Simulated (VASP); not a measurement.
# Zr3O (Pm-3m) in VASP: notebook, part 2 of 2

VASP 6.6.1. Earlier steps stand in the parts before.

## (3) Relaxation of cell and atoms, PBE

This run uses another cell than the first one, of 17.79 Å³/atom, 0.956 times its volume.

INCAR reads:

```
SYSTEM = Zr3O
PREC = Accurate
ENCUT = 600
EDIFF = 1E-7
ISMEAR = 0
SIGMA = 0.1
LREAL = .False.
LASPH = .True.
NELM = 80
ALGO = Normal
ISIF = 3
LWAVE = .False.
LCHARG = .False.
GGA = PE
IBRION = 2
NSW = 90
EDIFFG = -0.04
```

KPOINTS reads:

```
Automatic mesh
0
Gamma
  4 4 4
  0 0 0
```

POSCAR reads:

```
Zr3O
1.0
    4.1440791751      0.0000000000      0.0000000000
    0.0000000000      4.1440791751      0.0000000000
    0.0000000000      0.0000000000      4.1440791751
Zr O
3 1
Direct
    0.0000000000      0.5000000000      0.5000000000
    0.5000000000      0.0000000000      0.5000000000
    0.5000000000      0.5000000000      0.0000000000
    0.0000000000      0.0000000000      0.0000000000
```

Potentials or basis: VASP PAW PBE potentials, release 64 (Zr_sv, O).

On the command line:

```console
$ cat potpaw_PBE.64/Zr_sv/POTCAR potpaw_PBE.64/O/POTCAR > POTCAR
$ mpirun -np 1 vasp_std > vasp.out
```

OUTCAR:

```text
SYSTEM = Zr3O
   PREC = Accurate
   ENCUT = 600
   EDIFF = 1E-7
   ISMEAR = 0
   LREAL = .False.
   LASPH = .True.
   NELM = 80
   ISIF = 3
   GGA = PE
   IBRION = 2
   NSW = 90
   EDIFFG = -0.04

 ion  position               nearest neighbor table
   1  0.000  0.500  0.500-   2 2.93   3 2.93   4 2.93   3 2.93   4 2.93   2 2.93   4 2.93   4 2.93
                             2 2.93   3 2.93   3 2.93   2 2.93
   2  0.500  0.000  0.500-   1 2.93   3 2.93   4 2.93   3 2.93   4 2.93   1 2.93   3 2.93   3 2.93
                             1 2.93   4 2.93   4 2.93   1 2.93
   3  0.500  0.500  0.000-   1 2.93   2 2.93   4 2.93   1 2.93   2 2.93   2 2.93   4 2.93   2 2.93
                             1 2.93   4 2.93   1 2.93   4 2.93
   4  0.000  0.000  0.000-   1 2.93   2 2.93   3 2.93   1 2.93   2 2.93   1 2.93   3 2.93   1 2.93
                             2 2.93   3 2.93   2 2.93   3 2.93

  LATTYP: Found a simple cubic cell.
 ALAT       =     4.1440791751

  Lattice vectors:

 A1 = (   4.1440791751,   0.0000000000,   0.0000000000)
 A2 = (   0.0000000000,   4.1440791751,   0.0000000000)
 A3 = (   0.0000000000,   0.0000000000,   4.1440791751)

Analysis of symmetry for initial positions (statically):
=====================================================================
 Subroutine PRICEL returns:
 Original cell was already a primitive cell.

 Routine SETGRP: Setting up the symmetry group for a
 simple cubic supercell.

 Subroutine GETGRP returns: Found 48 space group operations
 (whereof 48 operations were pure point group operations)
 out of a pool of 48 trial point group operations.

The static configuration has the point symmetry O_h .

Analysis of symmetry for dynamics (positions and initial velocities):
=====================================================================
 Subroutine PRICEL returns:
 Original cell was already a primitive cell.

 Routine SETGRP: Setting up the symmetry group for a
 simple cubic supercell.

 Subroutine GETGRP returns: Found 48 space group operations
 (whereof 48 operations were pure point group operations)
 out of a pool of 48 trial point group operations.
[... 101 lines left out ...]
   NELECT =      42.0000    total number of electrons
   NUPDOWN=      -1.0000    fix difference up-down
   EMIN   =  10.00;   EMAX   =-10.00  energy-range for DOS
   EFERMI =   0.00;   METHOD = LEGACY
   ISMEAR =     0;   SIGMA  =   0.10  broadening in eV -4-tet -1-fermi 0-gaus
   EFERMI_NEDOS =   21; number of points for ismear=-14 and -15
   IALGO  =     38    algorithm
   IMIX   =      4    mixing-type and parameters
     AMIX     =   0.40;   BMIX     =  1.00
     AMIX_MAG =   1.60;   BMIX_MAG =  1.00
  volume/ion in A,a.u.               =      17.79       120.07
  Fermi-wavevector in a.u.,A,eV,Ry     =   1.373188  2.594948 25.655748  1.885644
  Thomas-Fermi vector in A             =   2.498727
   LORBIT       =      0    0 simple, 1 ext, 2 COOP (PROOUT), +10 PAW based schemes
   GGA     = PE    functional components
   LHFCALC =     F    Hartree Fock is set to
   AEXX    =    0.0000 exact exchange contribution
   IVDW    =     0    specifies the selected vdW correction
   LEPSILON=     F    determine dielectric tensor
   LRPA    =     F    only Hartree local field effects (RPA)
 conjugate gradient relaxation of ions
 non-spin polarized calculation
 Gauss-broadening in eV      SIGMA  =   0.10
  energy-cutoff  :      600.00
  volume of cell :       71.17
 maximum number of plane-waves:      2408
 NGX is ok and might be reduce to    36
   NGX = 17   NGY = 17   NGZ = 17

--------------------------------------- Ionic step        1  -------------------------------------------

 number of electron      41.9999997 magnetization

 Free energy of the ion-electron system (eV)
  ---------------------------------------------------
  ext. energy  EPLUGINS =         0.00000000
  ---------------------------------------------------
  free energy    TOTEN  =       -30.09352769 eV

  energy without entropy =      -30.07860805  energy(sigma->0) =      -30.08606787

------------------------ aborting loop because EDIFF is reached ----------------------------------------

  FORCE on cell =-STRESS in cart. coord.  units (eV):
  Direction    XX          YY          ZZ          XY          YZ          ZX
  --------------------------------------------------------------------------------------
  -------------------------------------------------------------------------------------
  Total        1.8159019      1.8159019      1.8159019      0.0000000      0.0000000      0.0000000
  in kB       40.8807490     40.8807490     40.8807490      0.0000000      0.0000000      0.0000000
  external PRESSURE =      40.8807490 kB  Pullay stress =       0.0000000 kB
[... 63 lines left out ...]
--------------------------------------- Ionic step        3  -------------------------------------------

 number of electron      42.0000003 magnetization

 Free energy of the ion-electron system (eV)
  ---------------------------------------------------
  ext. energy  EPLUGINS =         0.00000000
  ---------------------------------------------------
  free energy    TOTEN  =       -30.13108870 eV

  energy without entropy =      -30.11637712  energy(sigma->0) =      -30.12373291

 E-fermi :   8.9038     XC(G=0): -11.2787

 val. band max:        8.8773774442   @ k =   0.5000   0.2500   0.2500
 cond. band min:       9.0168757929   @ k =   0.2500   0.2500   0.0000
 fundamental gap:      0.1394983487
 Fermi energy:         8.9038282232

 k-point     1 :       0.0000    0.0000    0.0000
  band No.  band energies     occupation
      1     -39.8332      2.00000
      2     -39.4979      2.00000
      3     -39.4979      2.00000
      4     -18.3589      2.00000
      5     -18.3589      2.00000
      6     -18.3589      2.00000
[... 300 lines left out ...]
  FREE ENERGIE OF THE ION-ELECTRON SYSTEM (eV)
  ---------------------------------------------------
  free  energy   TOTEN  =       -30.1310887010 eV

  energy  without entropy=      -30.1163771206  energy(sigma->0) =      -30.12373291

 reached required accuracy - stopping structural energy minimisation
```

CONTCAR:

```text
Zr3O
   1.00000000000000
     4.2024637919548224   -0.0000000000000000    0.0000000000000000
     0.0000000000000000    4.2024637919548224   -0.0000000000000000
    -0.0000000000000000    0.0000000000000000    4.2024637919548224
  Zr              O
     3     1
Direct
     0.0000000000000000    0.5000000000000000    0.5000000000000000
     0.5000000000000000    0.0000000000000000    0.5000000000000000
     0.5000000000000000    0.5000000000000000    0.0000000000000000
     0.0000000000000000    0.0000000000000000    0.0000000000000000

  0.00000000E+00  0.00000000E+00  0.00000000E+00
  0.00000000E+00  0.00000000E+00  0.00000000E+00
  0.00000000E+00  0.00000000E+00  0.00000000E+00
  0.00000000E+00  0.00000000E+00  0.00000000E+00
```

Run time: 2.1 min. Hardware: 1 thread of AMD EPYC 7R13, shared host; peak memory 0.19 GiB.

What came out:

* Free energy: -30.1311 eV
* Relaxed volume: 18.55 Å³/atom
* Relaxed cell: a = 4.202 Å, b = 4.202 Å, c = 4.202 Å, α = 90.00°, β = 90.00°, γ = 90.00°
* Space group after relaxing (to 0.05 Å): Pm-3m (No. 221)
* Energy gained by relaxing: 9.4 meV/atom
* Ionic steps: 3
* Pressure after relaxing: 0.0 GPa
* Band gap on the k mesh: zero (band 21 reaches 9.86 eV, above the bottom of band 22 at 7.00 eV)

The path:
| step | energy change (eV) | largest force (eV/Å) | pressure (GPa) | volume (Å³) |
| --- | --- | --- | --- | --- |
| 1 | 0.0000 | 0.0000 | 4.09 | 71.17 |
| 2 | -0.0267 | 0.0000 | -1.97 | 75.95 |
| 3 | -0.0376 | 0.0000 | 0.00 | 74.22 |

Final structure:
```yaml
crystal:
  lattice:
    - [4.20246, 0.00000, 0.00000]
    - [0.00000, 4.20246, 0.00000]
    - [0.00000, 0.00000, 4.20246]
  atoms:
    - { symbol: Zr, position: [0.00000, 0.50000, 0.50000] }
    - { symbol: Zr, position: [0.50000, 0.00000, 0.50000] }
    - { symbol: Zr, position: [0.50000, 0.50000, 0.00000] }
    - { symbol: O, position: [0.00000, 0.00000, 0.00000] }
```

Caveat: the k points lie up to 0.37 Å⁻¹ apart in the final cell.
